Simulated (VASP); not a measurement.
# LuH3 in VASP: a series of runs

The runs below take LuH3 through single point, with PBEsol+D3(BJ).

Everything below comes from runs of VASP 6.6.1. Logs are shortened: lines on timing, memory, paths and dates and some standing lists are left out, and cuts for length are marked.

## 1. The cell of the first run

Symmetry: I4/mmm, No. 139, tetragonal system. The conventional cell has a = 3.348 Å, b = 3.348 Å, c = 5.564 Å, α = 90.00°, β = 90.00°, γ = 90.00°. Lu (site symmetry 4/mmm) has 14 H at 2.18 to 2.78 Å within 2.9 Å. H (site symmetry -4m2) has 4 Lu at 2.18 Å and 10 H at 2.18 to 2.78 Å within 2.9 Å. Within 2.9 Å of H (site symmetry 4/mmm) lie 8 H at 2.18 Å and 6 Lu at 2.37 to 2.78 Å.

## 2. Single point, PBEsol+D3(BJ)

Contents of INCAR:

```
SYSTEM = LuH3
ALGO = Normal
EDIFF = 1E-6
ENCUT = 520
GGA = PS
ISIF = 2
ISMEAR = -1
IVDW = 12
LASPH = .True.
LCHARG = .False.
LREAL = .False.
LWAVE = .False.
NBANDS = 22
NELM = 100
PREC = Accurate
SIGMA = 0.15
```

Contents of KPOINTS:

```
k-points
0
Gamma
  11 11 11
  0 0 0
```

Contents of POSCAR:

```
LuH3
1.0
   -1.6740810000      1.6740810000      2.7822020000
    1.6740810000     -1.6740810000      2.7822020000
    1.6740810000      1.6740810000     -2.7822020000
Lu H
1 3
Direct
    0.0000000000      0.0000000000      0.0000000000
    0.7500000000      0.2500000000      0.5000000000
    0.2500000000      0.7500000000      0.5000000000
    0.5000000000      0.5000000000      0.0000000000
```

Potentials or basis: VASP PAW PBE potentials, release 64 (Lu, H).

Launch:

```bash
cat potpaw_PBE.64/Lu/POTCAR potpaw_PBE.64/H/POTCAR > POTCAR
mpirun -np 1 vasp_std > vasp.out
```

OUTCAR:

```text
SYSTEM = LuH3
   EDIFF = 1E-6
   ENCUT = 520
   GGA = PS
   ISIF = 2
   ISMEAR = -1
   IVDW = 12
   LASPH = .True.
   LREAL = .False.
   NELM = 100
   PREC = Accurate
 IVDW          = 12

 ion  position               nearest neighbor table
   1  0.000  0.000  0.000-   2 2.18   3 2.18   2 2.18   3 2.18   2 2.18   3 2.18   2 2.18   3 2.18

   2  0.750  0.250  0.500-   1 2.18   1 2.18   1 2.18   1 2.18
   3  0.250  0.750  0.500-   1 2.18   1 2.18   1 2.18   1 2.18
   4  0.500  0.500  0.000-

  LATTYP: Found a body centered tetragonal cell.
 ALAT       =     3.3481620000
 C/A-ratio  =     1.6619279473

  Lattice vectors:

 A1 = (  -1.6740810000,   1.6740810000,   2.7822020000)
 A2 = (   1.6740810000,  -1.6740810000,   2.7822020000)
 A3 = (   1.6740810000,   1.6740810000,  -2.7822020000)

Analysis of symmetry for initial positions (statically):
=====================================================================
 Subroutine PRICEL returns:
 Original cell was already a primitive cell.

 Routine SETGRP: Setting up the symmetry group for a
 body centered tetragonal supercell.

 Subroutine GETGRP returns: Found 16 space group operations
 (whereof 16 operations were pure point group operations)
 out of a pool of 16 trial point group operations.

The static configuration has the point symmetry D_4h.

Analysis of symmetry for dynamics (positions and initial velocities):
=====================================================================
 Subroutine PRICEL returns:
 Original cell was already a primitive cell.

 Routine SETGRP: Setting up the symmetry group for a
 body centered tetragonal supercell.

 Subroutine GETGRP returns: Found 16 space group operations
 (whereof 16 operations were pure point group operations)
 out of a pool of 16 trial point group operations.

The dynamic configuration has the point symmetry D_4h.

 Subroutine INISYM returns: Found 16 space group operations
 (whereof 16 operations are pure point group operations),
 and found     1 'primitive' translations

----------------------------------------------------------------------------------------

                                     Primitive cell

  volume of cell :      31.1890

  direct lattice vectors                    reciprocal lattice vectors
    -1.674081000  1.674081000  2.782202000     0.000000000  0.298671331  0.179713766
     1.674081000 -1.674081000  2.782202000     0.298671331  0.000000000  0.179713766
     1.674081000  1.674081000 -2.782202000     0.298671331  0.298671331  0.000000000

  length of vectors
     3.653182497  3.653182497  3.653182497     0.348570799  0.348570799  0.422385047

  position of ions in fractional coordinates (direct lattice)
     0.000000000  0.000000000  0.000000000
     0.750000000  0.250000000  0.500000000
     0.250000000  0.750000000  0.500000000
     0.500000000  0.500000000  0.000000000

  ion indices of the primitive-cell ions
   primitive index   ion index
                 1           1
                 2           2
                 3           3
                 4           4

----------------------------------------------------------------------------------------

 KPOINTS: k-points

Automatic generation of k-mesh.
 Grid dimensions read from file:
 generate k-points for:   11   11   11

 Generating k-lattice:

  Cartesian coordinates                     Fractional coordinates (reciprocal lattice)
     0.000000000  0.027151939  0.016337615     0.090909091  0.000000000 -0.000000000
     0.027151939  0.000000000  0.016337615     0.000000000  0.090909091 -0.000000000
     0.027151939  0.027151939  0.000000000     0.000000000  0.000000000  0.090909091

  Length of vectors
     0.031688254  0.031688254  0.038398641

  Shift w.r.t. Gamma in fractional coordinates (k-lattice)
     0.000000000  0.000000000  0.000000000

 Subroutine IBZKPT returns following result:
 ===========================================

 Found    126 irreducible k-points:

 Following reciprocal coordinates:
            Coordinates               Weight
  0.000000  0.000000  0.000000      1.000000
  0.090909 -0.000000  0.000000      8.000000
  0.181818 -0.000000  0.000000      8.000000
  0.272727  0.000000  0.000000      8.000000
  0.363636 -0.000000  0.000000      8.000000
  0.454545  0.000000  0.000000      8.000000
[... 16 lines left out ...]
 -0.272727  0.181818 -0.000000     16.000000
 -0.181818  0.181818  0.000000      4.000000
 [... further k-points ...]
   k-points           NKPTS =    126   k-points in BZ     NKDIM =    126   number of bands    NBANDS=     22
   number of dos      NEDOS =    301   number of ions     NIONS =      4
   total plane-waves  NPLWV =  21952
   dimension x,y,z NGX =    28 NGY =   28 NGZ =   28
   dimension x,y,z NGXF=    56 NGYF=   56 NGZF=   56
   ions per type =               1   3
   NGX,Y,Z   is equivalent  to a cutoff of  12.74, 12.74, 12.74 a.u.
   NGXF,Y,Z  is equivalent  to a cutoff of  25.48, 25.48, 25.48 a.u.
 SYSTEM =  LuH3
   PREC   = accura    normal or accurate (medium, high low for compatibility)
   ISTART =      0    job   : 0-new  1-cont  2-samecut
   ICHARG =      2    charge: 1-file 2-atom 10-const
   ISPIN  =      1    spin polarized calculation?
   LNONCOLLINEAR =      F non collinear calculations
   LSORBIT =      F    spin-orbit coupling
   LASPH  =      T    aspherical Exc in radial PAW
   ENCUT  =  520.0 eV  38.22 Ry    6.18 a.u.   6.79  6.79  6.79*2*pi/ulx,y,z
   NELM   =    100;   NELMIN=  2; NELMDL= -5     # of ELM steps
   EDIFF  = 0.1E-05   stopping-criterion for ELM
   LREAL  =      F    real-space projection
   EDIFFG = 0.1E-04   stopping-criterion for IOM
   NSW    =      0    number of steps for IOM
   IBRION =     -1    ionic relax: 0-MD 1-quasi-New 2-CG
   NFREE  =      0    steps in history (QN), initial steepest desc. (CG)
   ISIF   =      2    stress and relaxation
   ISYM   =      2    0-nonsym 1-usesym 2-fastsym
   POTIM  = 0.5000    time-step for ionic-motion
   TEBEG  =    0.0;   TEEND  =   0.0 temperature during run
   PSTRESS=    0.0 pullay stress
   NELECT =      28.0000    total number of electrons
   NUPDOWN=      -1.0000    fix difference up-down
   EMIN   =  10.00;   EMAX   =-10.00  energy-range for DOS
   EFERMI =   0.00;   METHOD = LEGACY
   ISMEAR =    -1;   SIGMA  =   0.15  broadening in eV -4-tet -1-fermi 0-gaus
   EFERMI_NEDOS =   21; number of points for ismear=-14 and -15
   IALGO  =     38    algorithm
   IMIX   =      4    mixing-type and parameters
     AMIX     =   0.40;   BMIX     =  1.00
     AMIX_MAG =   1.60;   BMIX_MAG =  1.00
  volume/ion in A,a.u.               =       7.80        52.62
  Fermi-wavevector in a.u.,A,eV,Ry     =   1.579284  2.984415 33.934819  2.494139
  Thomas-Fermi vector in A             =   2.679687
   LORBIT       =      0    0 simple, 1 ext, 2 COOP (PROOUT), +10 PAW based schemes
   GGA     = PS    functional components
   LHFCALC =     F    Hartree Fock is set to
   AEXX    =    0.0000 exact exchange contribution
   IVDW    =    12    specifies the selected vdW correction
   LEPSILON=     F    determine dielectric tensor
   LRPA    =     F    only Hartree local field effects (RPA)
 non-spin polarized calculation
  energy-cutoff  :      520.00
  volume of cell :       31.19
 maximum number of plane-waves:       862
   NGX = 13   NGY = 13   NGZ = 13

 number of electron      27.9999997 magnetization

 Free energy of the ion-electron system (eV)
  ---------------------------------------------------
  ext. energy  EPLUGINS =         0.00000000
  ---------------------------------------------------
  free energy    TOTEN  =       -17.05568830 eV

  energy without entropy =      -17.04043449  energy(sigma->0) =      -17.04806140

 E-fermi :   3.5202     XC(G=0): -11.7930

 val. band max:        3.4522615750   @ k =   0.4545   0.0000   0.0000
 cond. band min:       3.5297892354   @ k =  -0.0909   0.0909   0.0000
 fundamental gap:      0.0775276605
 Fermi energy:         3.5202141094

 k-point     1 :       0.0000    0.0000    0.0000
  band No.  band energies     occupation
      1     -53.0708      2.00000
      2     -23.6302      2.00000
      3     -23.5447      2.00000
      4     -23.5446      2.00000
      5      -7.4148      2.00000
      6      -2.1168      2.00000
[... 14 lines left out ...]
     21      14.8899      0.00000
     22      14.8899      0.00000

 k-point     2 :       0.0909   -0.0000    0.0000
  band No.  band energies     occupation
      1     -53.0687      2.00000
      2     -23.6457      2.00000
      3     -23.5815      2.00000
      4     -23.5455      2.00000
      5      -7.2089      2.00000
      6      -2.1178      2.00000
[... 14 lines left out ...]
     21      15.3970      0.00000
     22      15.4726      0.00000

 k-point     3 :       0.1818   -0.0000    0.0000
  band No.  band energies     occupation
      1     -53.0630      2.00000
      2     -23.7298      2.00000
      3     -23.6354      2.00000
      4     -23.5477      2.00000
      5      -6.6246      2.00000
      6      -2.1214      2.00000
[... 14 lines left out ...]
     21      14.9054      0.00000
     22      16.8825      0.00000

 k-point     4 :       0.2727    0.0000    0.0000
  band No.  band energies     occupation
      1     -53.0555      2.00000
      2     -23.8729      2.00000
      3     -23.6679      2.00000
      4     -23.5506      2.00000
      5      -5.7573      2.00000
      6      -2.1321      2.00000
[... 14 lines left out ...]
     21      16.0777      0.00000
     22      17.7511      0.00000

 k-point     5 :       0.3636   -0.0000    0.0000
  band No.  band energies     occupation
      1     -53.0486      2.00000
      2     -24.0039      2.00000
      3     -23.6934      2.00000
      4     -23.5532      2.00000
      5      -4.7604      2.00000
      6      -2.1930      2.00000
[... 417 lines left out ...]
 k-point    22 :      -0.3636    0.1818   -0.0000
  band No.  band energies     occupation
      1     -53.0451      2.00000
      2     -23.9452      2.00000
      3     -23.6976      2.00000
      4     -23.6588      2.00000
      5      -4.6947      2.00000
      6      -2.2000      2.00000
[... 14 lines left out ...]
     21      14.2174      0.00000
     22      16.6182      0.00000

 k-point    23 :      -0.2727    0.1818   -0.0000
  band No.  band energies     occupation
      1     -53.0518      2.00000
      2     -23.8249      2.00000
      3     -23.6749      2.00000
      4     -23.6522      2.00000
      5      -5.5870      2.00000
      6      -2.1611      2.00000
[... 14 lines left out ...]
     21      14.8877      0.00000
     22      16.0823      0.00000

 k-point    24 :      -0.1818    0.1818    0.0000
  band No.  band energies     occupation
      1     -53.0582      2.00000
      2     -23.7143      2.00000
      3     -23.6580      2.00000
      4     -23.6363      2.00000
      5      -6.2668      2.00000
      6      -2.1418      2.00000
[... 14 lines left out ...]
     21      15.4709      0.00000
     22      16.3551      0.00000

 [... further k-points ...]

------------------------ aborting loop because EDIFF is reached ----------------------------------------

 Edisp (eV)   -0.66511

 E8    (eV) :    -0.4351

  FORCE on cell =-STRESS in cart. coord.  units (eV):
  Direction    XX          YY          ZZ          XY          YZ          ZX
  --------------------------------------------------------------------------------------
  -------------------------------------------------------------------------------------
  Total      -1.12205    -1.12205    -1.29640     0.00000    -0.00000     0.00000
  in kB     -57.63940   -57.63940   -66.59614     0.00000    -0.00000     0.00000
  external pressure =      -60.62 kB  Pullay stress =        0.00 kB

 VOLUME and BASIS-vectors are now :
 -----------------------------------------------------------------------------
  energy-cutoff  :      520.00
  volume of cell :       31.19
      direct lattice vectors                 reciprocal lattice vectors
    -1.674081000  1.674081000  2.782202000     0.000000000  0.298671331  0.179713766
     1.674081000 -1.674081000  2.782202000     0.298671331  0.000000000  0.179713766
     1.674081000  1.674081000 -2.782202000     0.298671331  0.298671331  0.000000000

 POSITION                                       TOTAL-FORCE (eV/Angst)
 -----------------------------------------------------------------------------------
      0.00000      0.00000      0.00000         0.000000      0.000000     -0.000000
      0.00000      1.67408      1.39110         0.000000      0.000000      0.000000
      1.67408      0.00000      1.39110        -0.000000     -0.000000     -0.000000
      0.00000      0.00000      2.78220         0.000000      0.000000     -0.000000
 -----------------------------------------------------------------------------------
    total drift:                               -0.000000     -0.000000     -0.000000

  FREE ENERGIE OF THE ION-ELECTRON SYSTEM (eV)
  ---------------------------------------------------
  free  energy   TOTEN  =       -17.7207949545 eV

  energy  without entropy=      -17.7055411499  energy(sigma->0) =      -17.71316805
```

Wall time 50 s (1 thread of Intel Xeon Platinum 8559C (Emerald Rapids), shared host); peak memory 0.24 GiB.

Results:

* Free energy: -17.7208 eV
* Pressure: -6.1 GPa
* Band gap on the k mesh: zero (bands 14 and 15 overlap by 0.10 eV)
* Dispersion energy per atom: -0.166 eV

Caveat: the cell stands under tension; the PAW data sets were made with another functional, which shifts forces and pressure a little; spin-orbit coupling is left out, which moves the levels of the heavy elements.

## 3. Single point, PBEsol+D3(BJ)

Contents of INCAR:

```
SYSTEM = LuH3
ALGO = Normal
EDIFF = 1E-6
ENCUT = 520
GGA = PS
ISIF = 2
ISMEAR = -1
IVDW = 12
LASPH = .TRUE.
LCHARG = .TRUE.
LELF = .TRUE.
LREAL = .FALSE.
LVHAR = .TRUE.
LWAVE = .FALSE.
NBANDS = 22
NELM = 60
PREC = Accurate
SIGMA = 0.15
```

Contents of KPOINTS:

```
k-points
0
G
  11 11 11
  0 0 0
```

Changes to POSCAR since step 2:

```diff
@@ -10,3 +10,3 @@
     0.7500000000      0.2500000000      0.5000000000
-    0.2500000000      0.7500000000      0.5000000000
+    0.2410143117      0.7410143117      0.5000000000
     0.5000000000      0.5000000000      0.0000000000
```

Potentials or basis: VASP PAW PBE potentials, release 64 (Lu, H).

Launch:

```bash
cat potpaw_PBE.64/Lu/POTCAR potpaw_PBE.64/H/POTCAR > POTCAR
mpirun -np 1 vasp_std > vasp.out
```

Wall time 79 s (1 thread of Intel Xeon Platinum 8559C (Emerald Rapids), shared host); peak memory 0.29 GiB.

The run converged. Its results:

```
Free energy                : -17.7163 eV
Pressure                   : -6.0 GPa
Largest force              : 0.180 eV/Å
Band gap on the k mesh     : zero (bands 14 and 15 overlap by 0.16 eV)
Dispersion energy per atom : -0.166 eV
```

Forces in eV/Å, atoms in the order of the input:
```
Lu   0.000  0.000 -0.062
H    0.000  0.000 -0.046
H    0.000  0.000  0.180
H    0.000  0.000 -0.072
```

Stress tensor (GPa, compression positive):
```
-5.52  0.00  0.00
 0.00 -5.89  0.00
 0.00  0.00 -6.64
```

Levels at points of the mesh, in eV from the Fermi level:
```tsv
k point	band 11	band 12	band 13	band 14	band 15	band 16	band 17	band 18
(0.00, 0.00, 0.00)	-5.28	-5.28	-0.64	-0.12	0.18	1.37	1.39	4.68
```

Caveat: the cell stands under tension; the PAW data sets were made with another functional, which shifts forces and pressure a little; spin-orbit coupling is left out, which moves the levels of the heavy elements.

## 4. Single point, PBEsol+D3(BJ)

Contents of INCAR:

```
PREC     = Accurate       # precision mode
ENCUT    = 520            # plane-wave cutoff, eV
EDIFF    = 1E-6           # SCF threshold, eV
ISMEAR   = -1             # smearing method
SIGMA    = 0.15           # smearing width, eV
LREAL    = False          # projectors in reciprocal space
LASPH    = True           # aspherical terms in the spheres
NELM     = 60             # most SCF steps
ALGO     = Normal         # electronic algorithm
ISIF     = 2              # what is computed and relaxed
LWAVE    = False          # write WAVECAR
LCHARG   = False          # write CHGCAR
GGA      = PS             # functional
IVDW     = 12             # dispersion correction
NBANDS   = 22             # bands
```

Contents of KPOINTS:

```
Automatic mesh
0
Gamma
  11 11 11
```

Changes to POSCAR since step 3:

```diff
@@ -10,3 +10,3 @@
     0.7500000000      0.2500000000      0.5000000000
-    0.2410143117      0.7410143117      0.5000000000
+    0.2455071558      0.7455071558      0.5000000000
     0.5000000000      0.5000000000      0.0000000000
```

Launch:

```bash
cat potpaw_PBE.64/Lu/POTCAR potpaw_PBE.64/H/POTCAR > POTCAR
mpirun -np 1 vasp_std > vasp.out
```

Run time: 92 s. Hardware: 1 thread of Intel Xeon Platinum 8559C (Emerald Rapids), shared host; peak memory 0.29 GiB.

Results (log left out):

| Property | Result |
| --- | --- |
| Free energy | -17.7197 eV |
| Pressure | -6.1 GPa |
| Largest force | 0.090 eV/Å |
| Band gap on the k mesh | zero (bands 14 and 15 overlap by 0.13 eV) |
| Dispersion energy per atom | -0.166 eV |

Forces in eV/Å, atoms in the order of the input:
```
Lu   0.000  0.000 -0.031
H    0.000  0.000 -0.023
H    0.000  0.000  0.090
H    0.000  0.000 -0.036
```

Stress tensor (GPa, compression positive):
```
-5.67  0.00  0.00
 0.00 -5.85  0.00
 0.00  0.00 -6.66
```

Levels at points of the mesh, in eV from the Fermi level:
```
           k point  band 10  band 11  band 12  band 13  band 14  band 15  band 16  band 17  band 18  band 19
(0.00, 0.00, 0.00)    -5.29    -5.28    -5.28    -0.61    -0.11     0.15     1.38     1.39     4.68     4.93
```

Caveat: the cell stands under tension; the PAW data sets were made with another functional, which shifts forces and pressure a little; spin-orbit coupling is left out, which moves the levels of the heavy elements.

[end of part 1 of 2]

The gap in the log of VASP goes by the Fermi energy; the results here count the filled bands.